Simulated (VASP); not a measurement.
# AlNi: relaxation of cell and atoms with PBEsol

Crystal: AlNi.

```
Al Ni
1.0
     2.03430   -2.03433    0.00000
     2.03430    2.03433    0.00000
     0.00000    0.00000    2.88783
Al Ni
1 1
Direct
  0.00000 0.00000 0.00000
  0.50000 0.50000 0.50000
```

| Quantity | Value |
| --- | --- |
| Program | VASP 6.6.1 |
| Task | relaxation of cell and atoms |
| Functional | PBEsol |
| Potentials or basis | VASP PAW PBE potentials, release 64 (Al, Ni) |
| Cutoff | 600 eV |
| k mesh | 16 × 16 × 14 |
| Occupations | gaussian, width 0.1 eV |
| Spin | no spin polarisation |
| Target pressure | -2 GPa |
| Dipole correction | no |
| Further INCAR settings | ALGO = Fast; EDIFF = 1e-06; IBRION = 2; EDIFFG = -0.008; NSW = 70; ISIF = 3 |

```
Relaxed volume                                             : 11.87 Å³/atom
Relaxed cell                                               : a = 2.870 Å, b = 2.870 Å, c = 2.881 Å, α = 90.00°, β = 90.00°, γ = 90.00°
Space group after relaxing (to 0.1 Å)                      : Pm-3m (No. 221)
Energy change on relaxing (the run minimises the enthalpy) : -1.3 meV/atom
Ionic steps                                                : 3
Pressure after relaxing                                    : -2.0 GPa
Band gap on the k mesh                                     : zero (an odd number of electrons rules out a gap without spin polarisation)
```

Step by step:
```
step  energy change (eV)  largest force (eV/Å)  pressure (GPa)  volume (Å³)
   1              0.0000                0.0000           -3.12        23.90
   2             -0.0038                0.0000           -1.12        23.62
   3             -0.0026                0.0000           -2.04        23.74
```

Final structure:
```xyz
2
Lattice="2.0297 -2.0297 0.0000 2.0297 2.0297 0.0000 0.0000 0.0000 2.8814" Properties=species:S:1:pos:R:3 pbc="T T T"
Al    0.0000    0.0000    0.0000
Ni    2.0297    0.0000    1.4407
```

Levels at points of the mesh, in eV from the Fermi level:
```
           k point  band 5  band 6  band 7  band 8  band 9  band 10
(0.00, 0.00, 0.00)   -1.55   -1.54    5.45    5.58    5.58     8.16
(0.50, 0.00, 0.00)   -2.25   -1.46   -0.63    8.32    9.96    10.08
(0.50, 0.50, 0.00)   -2.09   -2.09   -1.01    1.51    2.57    12.32
(0.00, 0.00, 0.50)   -2.25   -1.45   -0.66    8.32   10.07    10.07
(0.50, 0.00, 0.50)   -2.08   -2.08   -1.01    1.47    2.53    12.41
(0.50, 0.50, 0.50)   -0.98    1.98    1.99    1.99    3.80     4.51
```

It took 5.6 min on 1 thread of AMD EPYC 7R13 (shared host), peak memory 0.33 GiB.

Caveat: the cell is relaxed towards a set pressure, so the run minimises the enthalpy, not the energy; the PAW data sets were made with another functional, which shifts forces and pressure a little. Spin polarisation is off, so any magnetic state and its effect on volume and gap are missing.
